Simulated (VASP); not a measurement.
A run of VASP 6.6.1 is set up as follows.

Contents of INCAR:

```
SYSTEM = Si2Te4S
ALGO     = Normal         ! electronic algorithm
EDIFF    = 1E-6           ! SCF threshold, eV
ENCUT    = 500            ! plane-wave cutoff, eV
GGA      = PE             ! functional
GGA_COMPAT= .False.      
ISIF     = 2              ! what is computed and relaxed
ISMEAR   = 0              ! smearing method
LASPH    = .True.         ! aspherical terms in the spheres
LCHARG   = .False.        ! write CHGCAR
LREAL    = .False.        ! projectors in reciprocal space
LWAVE    = .False.        ! write WAVECAR
NBANDS   = 28             ! bands
NELM     = 120            ! most SCF steps
PREC     = Accurate       ! precision mode
SIGMA    = 0.2            ! smearing width, eV
```

Contents of KPOINTS:

```
k-points
0
Gamma
  3 3 3
  0 0 0
```

POSCAR

```
Si2Te4S
1.0
   -3.9680974035      3.9680974035      3.3108422324
    3.9680974035     -3.9680974035      3.3108422324
    3.9680974035      3.9680974035     -3.3108422324
Si Te S
2 4 1
Direct
    0.2500000000      0.7500000000      0.5000000000
    0.7500000000      0.2500000000      0.5000000000
    0.1750377074      0.3116364770      0.4866741844
    0.8249622926      0.6883635230      0.5133258156
    0.3116364770      0.8249622926      0.1365987696
    0.6883635230      0.1750377074      0.8634012304
    0.0000000000      0.0000000000      0.0000000000
```

Potentials or basis: VASP PAW PBE potentials, release 64 (Si, Te, S).

The run is started by

```sh
$ cat potpaw_PBE.64/Si/POTCAR potpaw_PBE.64/Te/POTCAR potpaw_PBE.64/S/POTCAR > POTCAR
$ mpirun -np 1 vasp_std > vasp.out
```

Question: Predict the pressure.

Answer: 0.1 GPa.

Question: Predict the band gap on the k mesh.

Answer: Zero (bands 19 and 20 overlap by 0.57 eV).

Forces in eV/Å, atoms in the order of the input:
```
Si   0.000  0.000  0.000
Si   0.000  0.000  0.000
Te  -0.026  0.014  0.000
Te   0.026 -0.014  0.000
Te  -0.014 -0.026  0.000
Te   0.014  0.026  0.000
S    0.000  0.000  0.000
```

Caveat: the k points lie up to 0.41 Å⁻¹ apart, too coarse for converged energies and pressures of a metal; spin-orbit coupling is left out, which moves the levels of the heavy elements.

Cost: the PBE single point behind this (7 atoms in its input) took 45 s of wall time on one MPI rank of Intel Xeon 8481C. The host was shared with other jobs, which can slow a run.
